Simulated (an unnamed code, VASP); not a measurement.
Two plane-wave programs on GeSe

```
CELL_PARAMETERS angstrom
11.23940 0.00000 0.00000
0.00000 3.79400 0.00000
0.00000 0.00000 4.76026
ATOMIC_POSITIONS crystal
Ge 0.12902 0.25000 0.12346
Ge 0.87098 0.75000 0.87654
Ge 0.37098 0.75000 0.62346
Ge 0.62902 0.25000 0.37654
Se 0.84866 0.25000 0.51888
Se 0.15134 0.75000 0.48112
Se 0.65134 0.75000 0.01888
Se 0.34866 0.25000 0.98112
```

Change from the starting cell: uniaxial_z strain +2.0%.

Alike in both runs: task single point; functional r2SCAN; k mesh 2 × 6 × 6; no spin polarisation.

```csv
,VASP,unnamed code
version,VASP 6.6.1,unnamed code
potentials or method,"VASP PAW PBE potentials, release 64 (Ge_d, Se)","plane waves, PAW"
plane-wave cutoff (eV),550,500
occupations,"gaussian, width 0.01 eV",fixed
valence electrons in the cell,80,120
```

|  | VASP | unnamed code | unnamed code less VASP |
| --- | --- | --- | --- |
| gap on the k mesh at the Fermi level (eV) | 1.22 | 1.22 | +0.003 |
| pressure (GPa) | -0.4 | -0.4 | -0.02 |
| traceless stress, the component that is largest in VASP (GPa) | 0.31 | 0.31 | -0.007 |
| rms of the force components (eV/Å) | 0.009 | 0.000 | -0.0089 |

VASP's potentials were made for PBE, not for r2SCAN. Atom by atom the forces differ by 0.009 eV/Å (rms over components). VASP's potentials hold 80 valence electrons a cell and the unnamed code's 120, so a difference there can come from the potentials and not from the codes.

Run times:

|  | VASP | unnamed code |
| --- | --- | --- |
| wall time | not given | 22 s |
| run on | 1 core | 2 threads |
| processor | Intel Xeon 6975P-C (Granite Rapids) | AMD EPYC 7R13 (Zen 3) |
| launch command | `mpirun -np 1 vasp_std > vasp.out` | `dft run input.yaml --threads 2 --pin off --max-ram 20275MiB --backend cpu --events-out ev --progress --plain --runs-dir out` |

Each time is that of a single run on a shared host, so it is rough. A run may also have computed things that aren't shown. The unnamed code was a development build. These times show the scale of the cost.
